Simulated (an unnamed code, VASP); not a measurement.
# One calculation of ReS, two programs

The input INCAR:

```
SYSTEM = ReS
PREC = Accurate
ENCUT = 520
EDIFF = 1E-7
ISMEAR = 0
SIGMA = 0.1
LREAL = .FALSE.
LASPH = .TRUE.
NELM = 150
ALGO = Normal
ISIF = 2
LWAVE = .FALSE.
LCHARG = .FALSE.
ISPIN = 2
MAGMOM = 2 -2 0 0
LORBIT = 11
LMAXMIX = 4
GGA = PE
NBANDS = 25
```

KPOINTS

```
regular mesh
0
G
  14 14 7
  0 0 0
```

File POSCAR:

```
ReS
1.0
    2.9755249437      0.0000000000      0.0000000000
    0.0000000000      2.9755249437      0.0000000000
    0.0000000000      0.0000000000      5.9510498874
Re S
2 2
Direct
    1.0000000000      0.0000000000      0.0000000000
    1.0000000000      0.0000000000      0.5000000000
    0.5000000000      0.5000000000      0.2500000000
    0.5000000000      0.5000000000      0.7500000000
```

Input for the unnamed code:

```yaml
crystal:
  lattice:
    - [2.9755249437, 0.0, 0.0]
    - [0.0, 2.9755249437, 0.0]
    - [0.0, 0.0, 5.9510498874]
  atoms:
    - { symbol: Re, position: [1.0, 0.0, 0.0], spin: 2.0 }
    - { symbol: S, position: [0.5, 0.5, 0.25] }
    - { symbol: Re, position: [1.0, 0.0, 0.5], spin: -2.0 }
    - { symbol: S, position: [0.5, 0.5, 0.75] }
basis:
  ecutwfc: 420
kpoints:
  mp_grid: { grid: [14, 14, 7] }
hamiltonian:
  xc: pbe
scf:
  occupations: { method: gaussian, width: 0.1 }
  lower_state_search: "off"
output:
  forces: true
  stress: true
  eigenvalues: true
  populations: true
magnetization:
  spin_polarized: true
```

Alike in both runs: task single point; functional PBE; k mesh 14 × 14 × 7; occupations gaussian, width 0.1 eV; collinear spin.

|  | VASP | unnamed code |
| --- | --- | --- |
| version | VASP 6.6.1 | unnamed code |
| potentials or method | VASP PAW PBE potentials, release 64 (Re, S) | scalar-relativistic, plane waves, PAW |
| plane-wave cutoff (eV) | 520 | 420 |
| valence electrons in the cell | 26 | 42 |

The unnamed code gave:

* gap on the k mesh at the Fermi level (eV): none
* pressure (GPa): 0.0
* net moment per atom (μB): 0.00

Estimate VASP's values.

gap on the k mesh at the Fermi level (eV): none; pressure (GPa): 0.9; net moment per atom (μB): 0.00.

A gap of «none» marks a metal or a gap that the smearing closes. With one functional, cell and mesh, what is left measures potentials, basis and numerics. VASP's potentials hold 26 valence electrons a cell and the unnamed code's 42, so a difference there can come from the potentials and not from the codes. The unnamed code's warnings: seeded moment not kept.

Spin-orbit coupling is off throughout.

Cost of the runs:

- unnamed code: 54 s of wall time on 1 thread of an Intel Xeon at 2.5 GHz (Skylake/Cascade Lake), started by `dft run input.yaml --threads 1 --pin off --max-ram 2560MiB --backend cpu --events-out ev --progress --plain --runs-dir out`.

Each time is that of a single run on a host shared with other jobs, which can slow it. A time includes anything else that the run computed. The unnamed code was a development build.
